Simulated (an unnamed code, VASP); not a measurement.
ZnS: VASP beside the unnamed code

```
CELL_PARAMETERS angstrom
0.00000 2.64840 2.64840
2.64840 0.00000 2.64840
2.64840 2.64840 0.00000
ATOMIC_POSITIONS crystal
Zn 0.00000 0.00000 0.00000
S 0.25000 0.25000 0.25000
```

Change from the starting cell: volume scaled by 1, crystal datasets.

Alike in both runs: task single point; functional LDA; k mesh 12 × 12 × 12; occupations fermi-dirac, width 0.05 eV; no spin polarisation.

|  | VASP | unnamed code |
| --- | --- | --- |
| version | VASP 6.6.1 | unnamed code |
| potentials or method | VASP PAW LDA potentials, release 64 (Zn, S), cutoff 500 eV | all-electron PAW with datasets made for the crystal, scalar-relativistic |

VASP gave:

| Property | Result |
| --- | --- |
| gap on the k mesh at the Fermi level (eV) | 2.16 |
| pressure (GPa) | 0.2 |

Estimate the unnamed code's values.

gap on the k mesh at the Fermi level (eV): 2.13; pressure (GPa): 0.0.

LDA's correlation is that of Perdew and Zunger in VASP and of Perdew and Wang (1992) in the unnamed code. The unnamed code ran all-electron here, and VASP with PAW potentials.

Run times:

- unnamed code: 16 s of wall time on 1 thread of an Arm Neoverse V1, started by `dft run input.yaml --threads 1 --pin off --max-ram 2048MiB --backend cpu --events-out ev --progress --plain --runs-dir out`.

Each run was timed once on a shared host, so it is rough. A run may also have computed things that aren't shown. The unnamed code was a development build.
